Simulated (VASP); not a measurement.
# Ga2SnO4 in VASP: a series of runs, part 2 of 2

VASP 6.6.1. The steps go on from the part before.

## Step 4: Single point, PBE

Input file INCAR:

```
PREC = Accurate ; ENCUT = 600
EDIFF = 1E-6 ; ISMEAR = 0
SIGMA = 0.15 ; LREAL = F
LASPH = T ; NELM = 120
ALGO = Normal ; ISIF = 2
LWAVE = F ; LCHARG = F
GGA = PE ; NBANDS = 41
GGA_COMPAT = F
```

Input file KPOINTS:

```
Automatic mesh
0
Gamma
  4 4 4
```

Input file POSCAR:

```
Ga2SnO4
1.0
   -2.0866515604      2.0866515604      5.4058548859
    2.0866515604     -2.0866515604      5.4058548859
    2.0866515604      2.0866515604     -5.4058548859
Ga Sn O
2 1 4
Direct
    0.3562676707      0.3562676707      0.0000000000
    0.6437323293      0.6437323293      0.0000000000
    0.0000000000      0.0000000000      0.0000000000
    0.5000000000      0.0000000000      0.5000000000
    0.1868229274      0.1868229274      0.0000000000
    0.8131770726      0.8131770726      0.0000000000
    0.0000000000      0.5000000000      0.5000000000
```

Potentials or basis: VASP PAW PBE potentials, release 64 (Ga_d, Sn_d, O).

The run is started by

```console
cat potpaw_PBE.64/Ga_d/POTCAR potpaw_PBE.64/Sn_d/POTCAR potpaw_PBE.64/O/POTCAR > POTCAR
mpirun -np 1 vasp_std > vasp.out
```

OUTCAR:

```text
PREC = Accurate
   ENCUT = 600
   EDIFF = 1E-6
   ISMEAR = 0
   LREAL = F
   LASPH = T
   NELM = 120
   ISIF = 2
   GGA = PE

 ion  position               nearest neighbor table
   1  0.356  0.356  0.000-   5 1.83   3 3.34   3 3.34   3 3.34   3 3.34
   2  0.644  0.644  0.000-   6 1.83   3 3.34   3 3.34   3 3.34   3 3.34
   3  0.000  0.000  0.000-   5 2.02   6 2.02   4 2.09   7 2.09   7 2.09   4 2.09   2 3.34   1 3.34
                             2 3.34   1 3.34   2 3.34   1 3.34   2 3.34   1 3.34
   4  0.500  0.000  0.500-   3 2.09   3 2.09
   5  0.187  0.187  0.000-   1 1.83   3 2.02
   6  0.813  0.813  0.000-   2 1.83   3 2.02
   7  0.000  0.500  0.500-   3 2.09   3 2.09

  LATTYP: Found a body centered tetragonal cell.
 ALAT       =     4.1733031208
 C/A-ratio  =     2.5906840358

  Lattice vectors:

 A1 = (  -2.0866515604,   2.0866515604,   5.4058548859)
 A2 = (   2.0866515604,  -2.0866515604,   5.4058548859)
 A3 = (   2.0866515604,   2.0866515604,  -5.4058548859)

Analysis of symmetry for initial positions (statically):
=====================================================================
 Subroutine PRICEL returns:
 Original cell was already a primitive cell.

 Routine SETGRP: Setting up the symmetry group for a
 body centered tetragonal supercell.

 Subroutine GETGRP returns: Found 16 space group operations
 (whereof 16 operations were pure point group operations)
 out of a pool of 16 trial point group operations.

The static configuration has the point symmetry D_4h.

Analysis of symmetry for dynamics (positions and initial velocities):
=====================================================================
 Subroutine PRICEL returns:
 Original cell was already a primitive cell.

 Routine SETGRP: Setting up the symmetry group for a
 body centered tetragonal supercell.

[... 124 lines left out ...]
  Fermi-wavevector in a.u.,A,eV,Ry     =   1.439439  2.720146 28.191081  2.071986
  Thomas-Fermi vector in A             =   2.558295
   LORBIT       =      0    0 simple, 1 ext, 2 COOP (PROOUT), +10 PAW based schemes
   GGA     = PE    functional components
   LHFCALC =     F    Hartree Fock is set to
   AEXX    =    0.0000 exact exchange contribution
   IVDW    =     0    specifies the selected vdW correction
   LEPSILON=     F    determine dielectric tensor
   LRPA    =     F    only Hartree local field effects (RPA)
 non-spin polarized calculation
 Gauss-broadening in eV      SIGMA  =   0.15
  energy-cutoff  :      600.00
  volume of cell :       94.15
 maximum number of plane-waves:      3160
 NGX is ok and might be reduce to    50
   NGX = 25   NGY = 25   NGZ = 25

 number of electron      64.0000003 magnetization

 Free energy of the ion-electron system (eV)
  ---------------------------------------------------
  ext. energy  EPLUGINS =         0.00000000
  ---------------------------------------------------
  free energy    TOTEN  =       -35.99084230 eV

  energy without entropy =      -35.97273362  energy(sigma->0) =      -35.98178796

 E-fermi :   5.3821     XC(G=0): -10.7936

 val. band max:        5.3517138569   @ k =   0.2500   0.2500  -0.0000
 cond. band min:       5.5289291511   @ k =   0.5000   0.0000  -0.0000
 fundamental gap:      0.1772152942
 Fermi energy:         5.3821429422

 k-point     1 :       0.0000    0.0000    0.0000
  band No.  band energies     occupation
      1     -17.1808      2.00000
      2     -17.0360      2.00000
      3     -16.3994      2.00000
      4     -16.3270      2.00000
      5     -16.3270      2.00000
      6     -14.5464      2.00000
[... 561 lines left out ...]
     40      12.5588      0.00000
     41      13.0007      0.00000

------------------------ aborting loop because EDIFF is reached ----------------------------------------

  FORCE on cell =-STRESS in cart. coord.  units (eV):
  Direction    XX          YY          ZZ          XY          YZ          ZX
  --------------------------------------------------------------------------------------
  -------------------------------------------------------------------------------------
  Total        0.3414222      0.3414222     -0.0516726      0.0000000     -0.0000000      0.0000000
  in kB        5.8100260      5.8100260     -0.8793192      0.0000000     -0.0000000      0.0000000
  external PRESSURE =       3.5802443 kB  Pullay stress =       0.0000000 kB

 VOLUME and BASIS-vectors are now :
 -----------------------------------------------------------------------------
  energy-cutoff  :      600.00
  volume of cell :       94.15
      direct lattice vectors                 reciprocal lattice vectors
    -2.086651560  2.086651560  5.405854886     0.000000000  0.239618348  0.092492309
     2.086651560 -2.086651560  5.405854886     0.239618348  0.000000000  0.092492309
     2.086651560  2.086651560 -5.405854886     0.239618348  0.239618348  0.000000000

 POSITION                                       TOTAL-FORCE (eV/Angst)
 -----------------------------------------------------------------------------------
      0.00000      0.00000      3.85186         0.000000      0.000000      0.045169
      0.00000      0.00000      6.95985        -0.000000     -0.000000     -0.045169
      0.00000      0.00000      0.00000         0.000000      0.000000      0.000000
      0.00000      2.08665      0.00000         0.000000      0.000000      0.000000
      0.00000      0.00000      2.01988        -0.000000     -0.000000      0.013247
      0.00000      0.00000      8.79183        -0.000000     -0.000000     -0.013247
      2.08665      0.00000      0.00000         0.000000      0.000000      0.000000
 -----------------------------------------------------------------------------------
    total drift:                               -0.000000     -0.000000      0.000000

  FREE ENERGIE OF THE ION-ELECTRON SYSTEM (eV)
  ---------------------------------------------------
  free  energy   TOTEN  =       -35.9908422988 eV

  energy  without entropy=      -35.9727336240  energy(sigma->0) =      -35.98178796
```

OSZICAR:

```text
N       E                     dE             d eps       ncg     rms          rms(c)
DAV:   1     0.798062238380E+03    0.79806E+03   -0.32830E+04  1218   0.282E+03
DAV:   2     0.112183494427E+03   -0.68588E+03   -0.64597E+03  1114   0.727E+02
DAV:   3    -0.329106161515E+02   -0.14509E+03   -0.13785E+03  1241   0.235E+02
DAV:   4    -0.425966761540E+02   -0.96861E+01   -0.95927E+01  1296   0.665E+01
DAV:   5    -0.429381225122E+02   -0.34145E+00   -0.34015E+00  1356   0.124E+01    0.159E+01
DAV:   6    -0.361153245774E+02    0.68228E+01   -0.25346E+01  1856   0.585E+01    0.602E+00
DAV:   7    -0.360535448317E+02    0.61780E-01   -0.25503E+00  1253   0.110E+01    0.330E+00
DAV:   8    -0.360060287167E+02    0.47516E-01   -0.44312E-01  1411   0.436E+00    0.890E-01
DAV:   9    -0.359908373319E+02    0.15191E-01   -0.38339E-02  1602   0.220E+00    0.355E-01
DAV:  10    -0.359902647706E+02    0.57256E-03   -0.16785E-02  1410   0.790E-01    0.136E-01
DAV:  11    -0.359908944144E+02   -0.62964E-03   -0.24031E-03  1436   0.447E-01    0.840E-02
DAV:  12    -0.359908342997E+02    0.60115E-04   -0.28811E-04  1428   0.158E-01    0.290E-02
DAV:  13    -0.359908434264E+02   -0.91267E-05   -0.10767E-04  1283   0.619E-02    0.147E-02
DAV:  14    -0.359908425325E+02    0.89383E-06   -0.10064E-05  1395   0.201E-02    0.493E-03
DAV:  15    -0.359908422988E+02    0.23371E-06   -0.12075E-06   827   0.117E-02
   1 F= -.35990842E+02 E0= -.35981788E+02  d E =-.181087E-01
```

Run time: 4.6 min. Hardware: 1 thread of Intel Xeon 8481C, shared host; peak memory 0.37 GiB.

Results:

* Free energy: -35.9908 eV
* Pressure: 0.4 GPa
* Largest force: 0.045 eV/Å
* Band gap on the k mesh: zero (bands 32 and 33 overlap by 0.40 eV)

Forces on the atoms (eV/Å):
```
Ga   0.000  0.000  0.045
Ga   0.000  0.000 -0.045
Sn   0.000  0.000  0.000
O    0.000  0.000  0.000
O    0.000  0.000  0.013
O    0.000  0.000 -0.013
O    0.000  0.000  0.000
```

Caveat: the k points lie up to 0.40 Å⁻¹ apart; semilocal functionals underestimate gaps, and a narrow one can read as zero; spin-orbit coupling is left out, which moves the levels of the heavy elements.

## Step 5: Summary

| cell | k mesh | gap on the mesh (eV) | pressure (GPa) | largest force (eV/Å) |
| --- | --- | --- | --- | --- |
| a = 6.165, b = 6.165, c = 4.170 Å, angles 70.2, 70.2, 39.5°, 7 atoms, atomic positions A | 3 × 3 × 3 | 0.25 | 0.2 | 0.07 |
| a = 6.166 Å, angles 140.5, 140.5, 57.1°, 7 atoms, atomic positions B | 4 × 4 × 4 | none | 0.6 | 0.07 |
| a = 6.159 Å, angles 140.4, 140.4, 57.3°, 7 atoms, atomic positions C | 4 × 4 × 4 | none | 0.4 | 0.05 |

Alike in all rows: task single point; level PBE; potentials or basis VASP PAW PBE potentials, release 64 (Ga_d, Sn_d, O); no spin polarisation; cutoff (eV) 600; smearing gaussian 0.15 eV.

Caveats: all runs use coarse meshes; semilocal functionals underestimate gaps, and a narrow one can read as zero; spin-orbit coupling is left out, which moves the levels of the heavy elements.

Total energies depend on the potentials used, so only differences within one code and one set of settings carry meaning.

The gap in the log of VASP goes by the Fermi energy; the results here count the filled bands.